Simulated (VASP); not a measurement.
# Si63W (a cell with a defect): relaxation of the atoms with PBE

The system is Si63W (a cell with a defect).

```xyz
64
Lattice="6.6509 6.6509 3.8448 -9.9763 3.3254 1.9224 3.3254 -9.9763 9.6119" Properties=species:S:1:pos:R:3 pbc="T T T"
W    -5.4693   -5.4710   11.5765
Si   -2.1363   -2.1363    9.6119
Si   -5.4617    1.1892    3.8448
Si    1.1892    1.1892    7.6895
Si    4.5146    4.5146    5.7672
Si    1.1892   -5.4617   11.5343
Si    4.5146   -2.1363    9.6119
Si   -2.1363   -2.1363    5.7672
Si    1.1892    1.1892    3.8448
Si    1.1892   -5.4617    7.6895
Si   -2.1363    4.5146    9.6119
Si   -2.1363   -2.1363   13.4567
Si    1.1892    1.1892   11.5343
Si   -5.4617    1.1892    7.6895
Si   -2.1363    4.5146    5.7672
Si    4.5146   -2.1363   13.4567
Si   -4.5146    2.1363    1.9224
Si    2.1363   -4.5146    9.6119
Si    5.4617   -1.1892    7.6895
Si   -1.1892   -1.1892    3.8448
Si    2.1366    2.1975    1.8822
Si    2.1363   -4.5146    5.7672
Si   -1.1892    5.4617    7.6895
Si   -1.1892   -1.1892   11.5343
Si    2.1363    2.1363    9.6119
Si   -4.5146    2.1363    5.7672
Si   -1.1892    5.4617    3.8448
Si   -4.5527   -4.4699    9.6084
Si   -1.1892   -1.1892    7.6895
Si    5.4617   -1.1892   11.5343
Si    2.1363    2.1363    5.7672
Si    5.4617    5.4617    3.8448
Si    2.1274   -8.7653    9.6123
Si   -4.5146   -2.1363    9.6119
Si   -1.1892    1.1892    7.6895
Si   -7.8401    1.1892    3.8448
Si   -1.1892   -5.4617   11.5343
Si   -4.5146   -2.1363    5.7672
Si    2.1363    4.5146    5.7672
Si    2.1363   -2.1363    9.6119
Si    5.4617    1.1892    7.6895
Si   -1.1892    1.1892    3.8448
Si    5.4617   -5.4617   11.5343
Si   -1.1892   -5.4617    7.6895
Si    2.1363   -2.1363    5.7672
Si   -1.1892    1.1892   11.5343
Si   -4.5146    4.5146    5.7672
Si    2.1363   -2.1363   13.4567
Si   -2.1363   -4.5146    9.6119
Si    1.1892   -1.1892    7.6895
Si    4.5146    2.1363    5.7672
Si   -2.1363    2.1363    1.9224
Si    4.5146   -4.5146    9.6119
Si    1.1892   -1.1892    3.8448
Si   -2.1074    8.8153    5.7581
Si   -2.1363    2.1363    9.6119
Si    1.1892    5.4617    7.6895
Si   -5.4617    5.4617    3.8448
Si    1.1892   -1.1892   11.5343
Si   -5.4617   -1.1892    7.6895
Si   -2.1363    2.1363    5.7672
Si    4.5146    2.1363    9.6119
Si    1.1892    5.4617    3.8448
Si    7.8401   -1.1892   11.5343
```

```
Program                : VASP 6.6.1
Task                   : relaxation of the atoms
Functional             : PBE
Potentials or basis    : VASP PAW PBE potentials, release 64 (W_sv, Si)
Cutoff                 : 520 eV
k mesh                 : 1 × 1 × 1
Occupations            : gaussian, width 0.05 eV
Spin                   : collinear spin
Dipole correction      : no
Further INCAR settings : LREAL = Auto; ALGO = Normal; EDIFF = 1e-07; IBRION = 2; EDIFFG = -0.05; NSW = 50
```

The energy gained by relaxing is 6.4 meV/atom, the ionic steps are 18 and the pressure after relaxing is 1.6 GPa. The largest force after relaxing is 0.040 eV/Å and the band gap on the k mesh is 0.67 eV. The net moment is 2.00 μB per cell and the site moments are W +1.15; Si +0.00, -0.00, +0.01, +0.02, -0.02, -0.03 (each value once) μB. The valence electrons inside the program's atomic spheres are W 12.10; Si 1.68, 1.69, 1.67, 1.72, 1.73 (each value once).

Forces on the atoms (eV/Å):
```
W    0.007 -0.012  0.037
Si  -0.002 -0.001 -0.022
Si   0.010 -0.023 -0.007
Si   0.006 -0.008 -0.014
Si  -0.011 -0.006 -0.004
Si   0.005  0.002 -0.003
Si  -0.005  0.022 -0.015
Si   0.005  0.011  0.011
Si   0.012  0.009 -0.015
Si  -0.006 -0.006 -0.003
Si  -0.013  0.010 -0.015
Si   0.009 -0.002  0.001
Si   0.002 -0.009 -0.005
Si   0.000 -0.001 -0.005
Si   0.002  0.003  0.004
Si  -0.002 -0.002  0.002
Si   0.004 -0.001  0.006
Si  -0.006  0.019 -0.013
Si   0.005  0.012 -0.007
Si   0.006 -0.003  0.010
Si   0.015  0.008 -0.002
Si  -0.021  0.003  0.010
Si   0.008 -0.004  0.012
Si   0.010  0.004 -0.006
Si  -0.005 -0.008 -0.010
Si  -0.001  0.003  0.010
Si   0.015  0.006  0.005
Si   0.000 -0.022  0.003
Si   0.005 -0.005  0.000
Si   0.009 -0.004  0.007
Si  -0.007  0.001  0.017
Si  -0.017 -0.011  0.002
Si   0.003 -0.010 -0.011
Si   0.006 -0.001  0.005
Si   0.016 -0.010  0.003
Si   0.006 -0.002 -0.003
Si  -0.005 -0.009  0.010
Si   0.000  0.004 -0.015
Si   0.005 -0.003  0.006
Si  -0.011  0.017 -0.007
Si   0.009 -0.005  0.004
Si  -0.008 -0.007  0.007
Si  -0.012  0.025  0.008
Si  -0.006  0.002 -0.006
Si   0.008  0.010  0.008
Si  -0.004  0.012  0.000
Si   0.004 -0.009  0.005
Si  -0.009 -0.009 -0.012
Si  -0.026  0.006  0.010
Si  -0.006  0.003 -0.002
Si  -0.001 -0.009  0.007
Si   0.001 -0.006 -0.004
Si  -0.010  0.005  0.008
Si   0.001 -0.001  0.008
Si  -0.023  0.019 -0.008
Si   0.016  0.004 -0.010
Si  -0.003  0.015  0.005
Si   0.009 -0.019  0.008
Si  -0.004 -0.005  0.005
Si  -0.013 -0.004 -0.006
Si   0.007 -0.009 -0.002
Si   0.007  0.006 -0.012
Si   0.008  0.000  0.009
Si  -0.002  0.004 -0.008
```

Stress tensor (GPa, compression positive):
```
 1.00 -0.67 -0.41
-0.67  1.52 -0.42
-0.41 -0.42  2.23
```

Step by step:
```tsv
step	energy change (eV)	largest force (eV/Å)	pressure (GPa)
1	0.0000	1.7937	1.86
2	-0.2681	0.6729	1.72
3	-0.2681	0.6825	1.72
4	-0.3160	0.1832	1.69
5	-0.3183	0.3575	1.69
6	-0.3359	0.2234	1.68
7	-0.3433	0.2128	1.66
8	-0.3583	0.1496	1.66
9	-0.3669	0.1539	1.65
10	-0.3800	0.1016	1.64
11	-0.3875	0.1654	1.63
12	-0.3977	0.0673	1.61
13	-0.3990	0.0932	1.60
14	-0.4039	0.0513	1.60
15	-0.4042	0.0588	1.60
16	-0.4074	0.0706	1.59
17	-0.4078	0.0801	1.58
18	-0.4102	0.0397	1.58
```

Final structure:
```xyz
64
Lattice="6.6509 6.6509 3.8448 -9.9763 3.3254 1.9224 3.3254 -9.9763 9.6119" Properties=species:S:1:pos:R:3 pbc="T T T"
W    -5.6072   -5.5413   11.6375
Si   -2.1577   -2.1525    9.5980
Si   -5.4919    1.1942    3.8534
Si    1.1886    1.1838    7.6756
Si    4.5817    4.5717    5.7271
Si    1.2025   -5.4961   11.5122
Si    4.4877   -2.1351    9.5805
Si   -2.1390   -2.1370    5.7505
Si    1.2132    1.2302    3.8114
Si    1.1924   -5.4613    7.6746
Si   -2.1278    4.4854    9.6133
Si   -2.0760   -2.0909   13.4874
Si    1.1778    1.1691   11.5260
Si   -5.4686    1.1982    7.6794
Si   -2.1105    4.5036    5.7570
Si    4.5090   -2.1060   13.4514
Si   -4.5849    2.1846    1.9621
Si    2.1697   -4.5534    9.6248
Si    5.4451   -1.1736    7.6925
Si   -1.1788   -1.1714    3.8645
Si    2.1960    2.2119    1.9280
Si    2.1425   -4.5128    5.7698
Si   -1.1640    5.4148    7.7144
Si   -1.2024   -1.2075   11.5307
Si    2.1327    2.1286    9.6211
Si   -4.5214    2.1504    5.7779
Si   -1.1536    5.4043    3.8325
Si   -4.5629   -4.5487    9.6741
Si   -1.2033   -1.1978    7.6957
Si    5.3968   -1.1613   11.5155
Si    2.1674    2.1678    5.7885
Si    5.5595    5.5562    3.8268
Si    1.9453   -8.7210    9.5983
Si   -4.5273   -2.1523    9.6041
Si   -1.1950    1.1844    7.6858
Si   -7.8603    1.1377    3.8902
Si   -1.1754   -5.4202   11.5324
Si   -4.5148   -2.1371    5.7660
Si    2.1943    4.5503    5.7618
Si    2.1132   -2.1714    9.5963
Si    5.4683    1.2072    7.6810
Si   -1.1731    1.2010    3.8457
Si    5.5283   -5.3966   11.5551
Si   -1.1931   -5.4429    7.6872
Si    2.1296   -2.1321    5.7575
Si   -1.1997    1.1667   11.5200
Si   -4.4957    4.5323    5.7677
Si    2.1344   -2.2009   13.3989
Si   -2.1631   -4.5272    9.6132
Si    1.1783   -1.2016    7.6866
Si    4.5525    2.1832    5.7614
Si   -2.2198    2.1074    1.9669
Si    4.5484   -4.5121    9.6151
Si    1.1915   -1.1581    3.8526
Si   -2.0486    8.6674    5.7521
Si   -2.1517    2.1101    9.6132
Si    1.2137    5.4638    7.6885
Si   -5.4049    5.5198    3.8572
Si    1.1768   -1.2097   11.5137
Si   -5.4585   -1.1862    7.6897
Si   -2.1396    2.1282    5.7678
Si    4.5157    2.1398    9.6096
Si    1.2256    5.4901    3.8577
Si    7.7667   -1.1816   11.4729
```

Levels at points of the mesh, in eV from the valence-band top:
Spin up:
| k point | band 132 | band 133 | band 134 | band 135 | band 136 | band 137 |
| --- | --- | --- | --- | --- | --- | --- |
| (0.00, 0.00, 0.00) | -0.24 | -0.08 | 0.00 | 0.97 | 1.02 | 1.04 |
Spin down:
```csv
k point,band 130,band 131,band 132,band 133,band 134,band 135
"(0.00, 0.00, 0.00)",-0.42,-0.32,-0.23,0.67,0.72,1.03
```

Wall time 25 min on 1 × NVIDIA H100 80GB with 1 thread of AMD EPYC 7R13 Processor (Zen 3) (shared host), peak memory 2 GiB.

Caveat: the k points lie up to 0.67 Å⁻¹ apart; spin-orbit coupling is left out, which moves the levels of the heavy elements; the relaxation stopped at a loose force limit of 0.05 eV/Å, so its end isn't a converged minimum.
